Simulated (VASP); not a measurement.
# Mo16H (a cell with a defect) in VASP: relaxation of the atoms with PBE

Aim: the relaxation of the atoms of Mo16H (a cell with a defect) with PBE.

Everything below comes from runs of VASP 6.6.1. Logs are shortened: lines on timing, memory, paths and dates and some standing lists are left out, and cuts for length are marked.

### Step 1. The cell of the first run

The cell holds a defect, 17 atoms: a = 6.300 Å, b = 6.300 Å, c = 6.300 Å, α = 90.00°, β = 90.00°, γ = 90.00°.

### Step 2. Relaxation of the atoms, PBE

File INCAR:

```
ALGO     = Normal         # electronic algorithm
EDIFF    = 1E-7           # SCF threshold, eV
EDIFFG   = -0.03          # ionic threshold
ENCUT    = 520            # plane-wave cutoff, eV
GGA      = PE             # functional
IBRION   = 2              # ionic algorithm
ISIF     = 2              # what is computed and relaxed
ISMEAR   = 0              # smearing method
KPAR     = 4            
LASPH    = True           # aspherical terms in the spheres
LCHARG   = False          # write CHGCAR
LREAL    = Auto         
LWAVE    = False          # write WAVECAR
NELM     = 60             # most SCF steps
NSW      = 80             # ionic steps
PREC     = Accurate       # precision mode
SIGMA    = 0.15           # smearing width, eV
```

File KPOINTS:

```
k-points
0
Gamma
  3 3 3
```

File POSCAR:

```
Mo16H
1.0
    6.3000000000      0.0000000000      0.0000000000
    0.0000000000      6.3000000000      0.0000000000
    0.0000000000      0.0000000000      6.3000000000
Mo H
16 1
Direct
    0.0000000000      0.0000000000      0.0000000000
    0.5000000000      0.0000000000      0.0000000000
    0.0000000000      0.5000000000      0.0000000000
    0.0000000000      0.0000000000      0.5000000000
    0.2500000000      0.2500000000      0.2500000000
    0.5000000000      0.5000000000      0.0000000000
    0.5000000000      0.0000000000      0.5000000000
    0.7500000000      0.2500000000      0.2500000000
    0.0000000000      0.5000000000      0.5000000000
    0.2500000000      0.7500000000      0.2500000000
    0.2500000000      0.2500000000      0.7500000000
    0.5000000000      0.5000000000      0.5000000000
    0.7500000000      0.7500000000      0.2500000000
    0.7500000000      0.2500000000      0.7500000000
    0.2500000000      0.7500000000      0.7500000000
    0.7500000000      0.7500000000      0.7500000000
    0.3862143800      0.2490355300      0.0006705300
```

Potentials or basis: VASP PAW PBE potentials, release 64 (Mo_sv, H).

Started as:

```console
$ cat potpaw_PBE.64/Mo_sv/POTCAR potpaw_PBE.64/H/POTCAR > POTCAR
$ mpirun -np 4 vasp_std > vasp.out
```

OUTCAR:

```text
EDIFF = 1E-7
   EDIFFG = -0.03
   ENCUT = 520
   GGA = PE
   IBRION = 2
   ISIF = 2
   ISMEAR = 0
   LASPH = True
   LREAL = Auto
   NELM = 60
   NSW = 80
   PREC = Accurate

 ion  position               nearest neighbor table
   1  0.000  0.000  0.000-   5 2.73   8 2.73  10 2.73  11 2.73  13 2.73  14 2.73  15 2.73  16 2.73
                             4 3.15   2 3.15   3 3.15   4 3.15   3 3.15   2 3.15
   2  0.500  0.000  0.000-  17 1.72   8 2.73  10 2.73  11 2.73  13 2.73  14 2.73  15 2.73  16 2.73
                             5 2.73   7 3.15   1 3.15   6 3.15   7 3.15   6 3.15   1 3.15
   3  0.000  0.500  0.000-   5 2.73   8 2.73  10 2.73  11 2.73  13 2.73  14 2.73  15 2.73  16 2.73
                             6 3.15   1 3.15   9 3.15   9 3.15   1 3.15   6 3.15
   4  0.000  0.000  0.500-   5 2.73   8 2.73  10 2.73  11 2.73  13 2.73  14 2.73  15 2.73  16 2.73
                             7 3.15   1 3.15   9 3.15   1 3.15   9 3.15   7 3.15
   5  0.250  0.250  0.250-  17 1.79   2 2.73   3 2.73   4 2.73   6 2.73   7 2.73   9 2.73  12 2.73
                             1 2.73  11 3.15   8 3.15  10 3.15  11 3.15  10 3.15   8 3.15
   6  0.500  0.500  0.000-  17 1.74   8 2.73  10 2.73  11 2.73  13 2.73  14 2.73  15 2.73  16 2.73
                             5 2.73  12 3.15   2 3.15   3 3.15  12 3.15   2 3.15   3 3.15
   7  0.500  0.000  0.500-   5 2.73   8 2.73  10 2.73  11 2.73  13 2.73  14 2.73  15 2.73  16 2.73
                             4 3.15  12 3.15   2 3.15   2 3.15  12 3.15   4 3.15
   8  0.750  0.250  0.250-   1 2.73   2 2.73   3 2.73   4 2.73   6 2.73   7 2.73   9 2.73  12 2.73
                             5 3.15  13 3.15  14 3.15  14 3.15  13 3.15   5 3.15
   9  0.000  0.500  0.500-   5 2.73   8 2.73  10 2.73  11 2.73  13 2.73  14 2.73  15 2.73  16 2.73
                             4 3.15  12 3.15   3 3.15   3 3.15   4 3.15  12 3.15
  10  0.250  0.750  0.250-   1 2.73   2 2.73   3 2.73   4 2.73   6 2.73   7 2.73   9 2.73  12 2.73
                             5 3.15  13 3.15  15 3.15  15 3.15   5 3.15  13 3.15
  11  0.250  0.250  0.750-  17 1.80   2 2.73   3 2.73   4 2.73   6 2.73   7 2.73   9 2.73  12 2.73
                             1 2.73  14 3.15  15 3.15   5 3.15   5 3.15  15 3.15  14 3.15
  12  0.500  0.500  0.500-   5 2.73   8 2.73  10 2.73  11 2.73  13 2.73  14 2.73  15 2.73  16 2.73
                             7 3.15   6 3.15   9 3.15   6 3.15   7 3.15   9 3.15
  13  0.750  0.750  0.250-   1 2.73   2 2.73   3 2.73   4 2.73   6 2.73   7 2.73   9 2.73  12 2.73
                            10 3.15   8 3.15  16 3.15  16 3.15   8 3.15  10 3.15
  14  0.750  0.250  0.750-   1 2.73   2 2.73   3 2.73   4 2.73   6 2.73   7 2.73   9 2.73  12 2.73
                            11 3.15   8 3.15  16 3.15   8 3.15  16 3.15  11 3.15
  15  0.250  0.750  0.750-   1 2.73   2 2.73   3 2.73   4 2.73   6 2.73   7 2.73   9 2.73  12 2.73
                            11 3.15  10 3.15  16 3.15  10 3.15  11 3.15  16 3.15
  16  0.750  0.750  0.750-   1 2.73   2 2.73   3 2.73   4 2.73   6 2.73   7 2.73   9 2.73  12 2.73
                            13 3.15  14 3.15  15 3.15  13 3.15  14 3.15  15 3.15
  17  0.386  0.249  0.001-   2 1.72   6 1.74   5 1.79  11 1.80

  LATTYP: Found a simple cubic cell.
 ALAT       =     6.3000000000

  Lattice vectors:

 A1 = (   6.3000000000,   0.0000000000,   0.0000000000)
 A2 = (   0.0000000000,   6.3000000000,   0.0000000000)
 A3 = (   0.0000000000,   0.0000000000,   6.3000000000)

Analysis of symmetry for initial positions (statically):
=====================================================================
 Subroutine PRICEL returns:
 Original cell was already a primitive cell.

 Routine SETGRP: Setting up the symmetry group for a
 simple cubic supercell.

 Subroutine GETGRP returns: Found  1 space group operations
 (whereof  1 operations were pure point group operations)
 out of a pool of 48 trial point group operations.

The static configuration has the point symmetry C_1 .

Analysis of symmetry for dynamics (positions and initial velocities):
=====================================================================
 Subroutine PRICEL returns:
 Original cell was already a primitive cell.

 Routine SETGRP: Setting up the symmetry group for a
 simple cubic supercell.

 Subroutine GETGRP returns: Found  1 space group operations
 (whereof  1 operations were pure point group operations)
 out of a pool of 48 trial point group operations.

The dynamic configuration has the point symmetry C_1 .

 Subroutine INISYM returns: Found  1 space group operations
 (whereof  1 operations are pure point group operations),
 and found     1 'primitive' translations

----------------------------------------------------------------------------------------

                                     Primitive cell

  volume of cell :     250.0470

  direct lattice vectors                    reciprocal lattice vectors
     6.300000000  0.000000000  0.000000000     0.158730159  0.000000000  0.000000000
     0.000000000  6.300000000  0.000000000     0.000000000  0.158730159  0.000000000
     0.000000000  0.000000000  6.300000000     0.000000000  0.000000000  0.158730159

  length of vectors
     6.300000000  6.300000000  6.300000000     0.158730159  0.158730159  0.158730159

[... 87 lines left out ...]
   NGX,Y,Z   is equivalent  to a cutoff of  12.67, 12.67, 12.67 a.u.
   NGXF,Y,Z  is equivalent  to a cutoff of  25.33, 25.33, 25.33 a.u.
 SYSTEM =  unknown system
   PREC   = accura    normal or accurate (medium, high low for compatibility)
   ISTART =      0    job   : 0-new  1-cont  2-samecut
   ICHARG =      2    charge: 1-file 2-atom 10-const
   ISPIN  =      1    spin polarized calculation?
   LNONCOLLINEAR =      F non collinear calculations
   LSORBIT =      F    spin-orbit coupling
   LASPH  =      T    aspherical Exc in radial PAW
   ENCUT  =  520.0 eV  38.22 Ry    6.18 a.u.  11.71 11.71 11.71*2*pi/ulx,y,z
   NELM   =     60;   NELMIN=  2; NELMDL= -5     # of ELM steps
   EDIFF  = 0.1E-06   stopping-criterion for ELM
   LREAL  =      T    real-space projection
   EDIFFG = -.3E-01   stopping-criterion for IOM
   NSW    =     80    number of steps for IOM
   IBRION =      2    ionic relax: 0-MD 1-quasi-New 2-CG
   NFREE  =      1    steps in history (QN), initial steepest desc. (CG)
   ISIF   =      2    stress and relaxation
   ISYM   =      2    0-nonsym 1-usesym 2-fastsym
   POTIM  = 0.5000    time-step for ionic-motion
   TEBEG  =    0.0;   TEEND  =   0.0 temperature during run
   PSTRESS=    0.0 pullay stress
   NELECT =     225.0000    total number of electrons
   NUPDOWN=      -1.0000    fix difference up-down
   EMIN   =  10.00;   EMAX   =-10.00  energy-range for DOS
   EFERMI =   0.00;   METHOD = LEGACY
   ISMEAR =     0;   SIGMA  =   0.15  broadening in eV -4-tet -1-fermi 0-gaus
   EFERMI_NEDOS =   21; number of points for ismear=-14 and -15
   IALGO  =     38    algorithm
   IMIX   =      4    mixing-type and parameters
     AMIX     =   0.40;   BMIX     =  1.00
     AMIX_MAG =   1.60;   BMIX_MAG =  1.00
  volume/ion in A,a.u.               =      14.71        99.26
  Fermi-wavevector in a.u.,A,eV,Ry     =   1.580502  2.986716 33.987182  2.497987
  Thomas-Fermi vector in A             =   2.680720
   LORBIT       =      0    0 simple, 1 ext, 2 COOP (PROOUT), +10 PAW based schemes
   GGA     = PE    functional components
   LHFCALC =     F    Hartree Fock is set to
   AEXX    =    0.0000 exact exchange contribution
   IVDW    =     0    specifies the selected vdW correction
   LEPSILON=     F    determine dielectric tensor
   LRPA    =     F    only Hartree local field effects (RPA)
 conjugate gradient relaxation of ions
 non-spin polarized calculation
 Gauss-broadening in eV      SIGMA  =   0.15
  energy-cutoff  :      520.00
  volume of cell :      250.05
 maximum number of plane-waves:      6763
   NGX = 23   NGY = 23   NGZ = 23

--------------------------------------- Ionic step        1  -------------------------------------------

 number of electron     225.0000030 magnetization

 Free energy of the ion-electron system (eV)
  ---------------------------------------------------
  ext. energy  EPLUGINS =         0.00000000
  ---------------------------------------------------
  free energy    TOTEN  =      -177.60510665 eV

  energy without entropy =     -177.44725121  energy(sigma->0) =     -177.52617893

------------------------ aborting loop because EDIFF is reached ----------------------------------------

  FORCE on cell =-STRESS in cart. coord.  units (eV):
  Direction    XX          YY          ZZ          XY          YZ          ZX
  --------------------------------------------------------------------------------------
  -------------------------------------------------------------------------------------
  Total       10.1549270     11.8683333     10.3741593     -0.0737267      0.0006570     -0.0423482
  in kB       65.0677427     76.0464016     66.4724744     -0.4724041      0.0042095     -0.2713461
  external PRESSURE =      69.1955396 kB  Pullay stress =       0.0000000 kB
[... 134 lines left out ...]
  FREE ENERGIE OF THE ION-ELECTRON SYSTEM (eV)
  ---------------------------------------------------
  free  energy   TOTEN  =      -177.8658878623 eV

  energy  without entropy=     -177.7097142798  energy(sigma->0) =     -177.78780107

[... ionic steps 4 to 7 ...]

--------------------------------------- Ionic step        8  -------------------------------------------

 number of electron     225.0000018 magnetization

------------------------ aborting loop because EDIFF is reached ----------------------------------------
[... 97 lines left out ...]
--------------------------------------- Ionic step       10  -------------------------------------------

 number of electron     225.0000018 magnetization

 Free energy of the ion-electron system (eV)
  ---------------------------------------------------
  ext. energy  EPLUGINS =         0.00000000
  ---------------------------------------------------
  free energy    TOTEN  =      -177.88107275 eV

  energy without entropy =     -177.72322473  energy(sigma->0) =     -177.80214874

 E-fermi :  12.7778     XC(G=0): -13.4258

 val. band max:       12.7763750707   @ k =   0.0000   0.0000   0.3333
 cond. band min:      12.7793522804   @ k =   0.0000   0.3333   0.0000
 fundamental gap:      0.0029772097
 Fermi energy:        12.7777623864

 k-point     1 :       0.0000    0.0000    0.0000
  band No.  band energies     occupation
      1     -48.6157      2.00000
      2     -48.4119      2.00000
      3     -48.3820      2.00000
      4     -48.3812      2.00000
      5     -48.3691      2.00000
      6     -48.3546      2.00000
[... 1767 lines left out ...]
    123      14.0631      0.00000
    124      14.0929      0.00000
 [bands above 124 left out]

------------------------ aborting loop because EDIFF is reached ----------------------------------------

  FORCE on cell =-STRESS in cart. coord.  units (eV):
  Direction    XX          YY          ZZ          XY          YZ          ZX
  --------------------------------------------------------------------------------------
  -------------------------------------------------------------------------------------
  Total        9.8705810     10.2977952     10.1327040      0.0012955      0.0000505     -0.0013475
  in kB       63.2457940     65.9831712     64.9253483      0.0083006      0.0003237     -0.0086340
  external PRESSURE =      64.7181045 kB  Pullay stress =       0.0000000 kB
[... 32 lines left out ...]
  FREE ENERGIE OF THE ION-ELECTRON SYSTEM (eV)
  ---------------------------------------------------
  free  energy   TOTEN  =      -177.8810727533 eV

  energy  without entropy=     -177.7232247302  energy(sigma->0) =     -177.80214874

 reached required accuracy - stopping structural energy minimisation
```

Run time: 18 min. Hardware: 4 MPI ranks of Intel Xeon Platinum 8488C (Sapphire Rapids), shared host; peak memory 0.52 GiB.

Results:

```yaml
Free_energy: -177.8811 eV
Energy_gained_by_relaxing: 16.2 meV/atom
Ionic_steps: 10
Pressure_after_relaxing: 6.5 GPa
Largest_force_after_relaxing: 0.025 eV/Å
Band_gap_on_the_k_mesh: zero (an odd number of electrons rules out a gap without spin polarisation)
```

Forces in eV/Å, atoms in the order of the input:
```
Mo  -0.005  0.010  0.000
Mo  -0.012 -0.008  0.000
Mo  -0.007 -0.010  0.000
Mo  -0.002 -0.002  0.000
Mo   0.014  0.000  0.012
Mo  -0.010  0.008  0.000
Mo   0.010  0.005  0.000
Mo   0.006  0.000 -0.011
Mo  -0.001  0.002  0.000
Mo  -0.008  0.000 -0.001
Mo   0.015  0.000 -0.010
Mo   0.009 -0.005  0.000
Mo   0.008  0.000  0.011
Mo   0.007  0.000  0.010
Mo  -0.007  0.000  0.001
Mo   0.008  0.000 -0.012
H   -0.025 -0.001 -0.001
```

The path:
```tsv
step	energy change (eV)	largest force (eV/Å)	pressure (GPa)
1	0.0000	2.1117	6.92
2	-0.2417	0.5851	6.59
3	-0.2608	0.2864	6.55
4	-0.2712	0.1187	6.48
5	-0.2713	0.1153	6.47
6	-0.2732	0.0966	6.47
7	-0.2747	0.0626	6.47
8	-0.2755	0.0456	6.47
9	-0.2755	0.0422	6.47
10	-0.2760	0.0249	6.47
```

Final structure:
```
Mo H
1.0
     6.30000    0.00000    0.00000
     0.00000    6.30000    0.00000
     0.00000    0.00000    6.30000
Mo H
16 1
Direct
  0.00080 0.99861 0.00004
  0.50766 0.99034 0.00003
  0.00081 0.50127 0.00004
  0.99838 0.99804 0.50004
  0.24361 0.24994 0.25922
  0.50765 0.50955 0.00003
  0.50098 0.99898 0.50004
  0.75039 0.24994 0.25138
  0.99837 0.50184 0.50004
  0.25007 0.74995 0.25099
  0.24361 0.24994 0.74086
  0.50099 0.50090 0.50004
  0.75272 0.74994 0.25191
  0.75038 0.24995 0.74870
  0.25006 0.74995 0.74909
  0.75273 0.74994 0.74818
  0.37700 0.24996 0.00006
```
